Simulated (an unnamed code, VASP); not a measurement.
**Pt: VASP beside the unnamed code**

```
CELL_PARAMETERS angstrom
14.00000 0.00000 0.00000
0.00000 14.40000 0.00000
0.00000 0.00000 14.80000
ATOMIC_POSITIONS crystal
Pt 0.50000 0.50000 0.50000
```

Alike in both runs: task single point; functional RPBE; k mesh 1 × 1 × 1; occupations fermi-dirac, width 0.01 eV; collinear spin.

|  | VASP | unnamed code |
| --- | --- | --- |
| version | VASP 6.6.1 | unnamed code |
| potentials or method | VASP PAW PBE potentials, release 64 (Pt) | plane waves (420 eV) with PAW, scalar-relativistic |
| plane-wave cutoff (eV) | 400 | 420 |
| valence electrons in the cell | 10 | 18 |

VASP gave:

- net moment per atom (μB): 2.00
- size of the moment on the site where the two differ most (μB): 1.43

What did the unnamed code give for the same quantities?

net moment per atom (μB): 2.00; size of the moment on the site where the two differ most (μB): 2.00.

VASP's potentials were made for PBE, not for RPBE. Site moments also hang on the region over which each program counts them. VASP's potentials hold 10 valence electrons a cell and the unnamed code's 18, so a difference there can come from the potentials and not from the codes.

Spin-orbit coupling is off throughout.

Cost of the runs:

- unnamed code: 79 s of wall time on 4 threads of an Arm Neoverse V1, started by `dft run input.yaml --threads 4 --pin off --max-ram 8192MiB --backend cpu --events-out ev --progress --plain --runs-dir out`.

Each run was timed once on a host shared with other jobs, which can slow it. A run may also have computed things that aren't shown. The unnamed code was a development build. These times show the scale of the cost.
